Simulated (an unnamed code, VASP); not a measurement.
## One calculation of PbSe, two programs

The input INCAR:

```
SYSTEM = PbSe
PREC = Accurate
ENCUT = 500
EDIFF = 1E-6
ISMEAR = -1
SIGMA = 0.01
LREAL = .FALSE.
LASPH = .TRUE.
NELM = 200
ALGO = Normal
ISIF = 2
LWAVE = .FALSE.
LCHARG = .TRUE.
LNONCOLLINEAR = .TRUE.
MAGMOM = 0 0 0 0 0 0
LORBIT = 11
LSORBIT = .TRUE.
GGA_COMPAT = .FALSE.
LORBMOM = .TRUE.
GGA = PS
LVHAR = .TRUE.
NBANDS = 32
```

KPOINTS

```
regular mesh
0
G
  10 10 10
  0 0 0
```

The input POSCAR:

```
PbSe
1.0
    3.0510908760      3.0510908760      0.0000000000
   -3.0510908760      3.0510908760      0.0000000000
    0.0000000000      3.0510908760      3.0510908760
Pb Se
1 1
Direct
    0.0000000000      0.0000000000      0.0000000000
    0.5000000000      0.5000000000      0.0000000000
```

Input for the unnamed code:

```yaml
crystal:
  lattice:
    - [3.051090876, 3.051090876, 0.0]
    - [-3.051090876, 3.051090876, 0.0]
    - [0.0, 3.051090876, 3.051090876]
  atoms:
    - { symbol: Pb, position: [0.0, 0.0, 0.0] }
    - { symbol: Se, position: [0.5, 0.5, 0.0] }
kpoints:
  mp_grid: { grid: [10, 10, 10] }
scf:
  occupations: { method: fermi_dirac, width: 0.01 }
hamiltonian:
  xc: pbesol
  pseudopotentials: { kind: all_electron, lapw: { basis_error: 0.001 } }
magnetization:
  noncollinear: true
  spin_orbit: true
output:
  forces: true
  stress: true
  eigenvalues: true
  eigenstates:
    nscf_kmesh: { grid: [10, 10, 10] }
    de_dk: true
    e_range: [-9, 10.16757330967]
checkpoint:
  write: ck
  write_wavefunctions: false
```

Alike in both runs: task single point; functional PBEsol; k mesh 10 × 10 × 10; occupations fermi-dirac, width 0.01 eV; non-collinear spin, spin-orbit coupling.

|  | VASP | unnamed code |
| --- | --- | --- |
| version | VASP 6.6.1 | unnamed code |
| potentials or method | VASP PAW PBE potentials, release 64 (Pb_d, Se), cutoff 500 eV | all-electron LAPW |

|  | VASP | unnamed code | unnamed code less VASP |
| --- | --- | --- | --- |
| pressure (GPa) | -0.3 | -0.4 | -0.12 |

VASP's potentials were made for PBE, not for PBEsol. The unnamed code ran all-electron here, and VASP with PAW potentials.

Cost of the runs:

- unnamed code: 82 s of wall time on 1 thread of an Intel Xeon 6975P-C (Granite Rapids), started by `dft run input.yaml --threads 1 --pin off --max-ram 3072MiB --backend cpu --events-out ev --progress --plain --runs-dir out`.

Each run was timed once on a host shared with other jobs, which can slow it. A time includes anything else that the run computed. The unnamed code was a development build. These times show the scale of the cost.
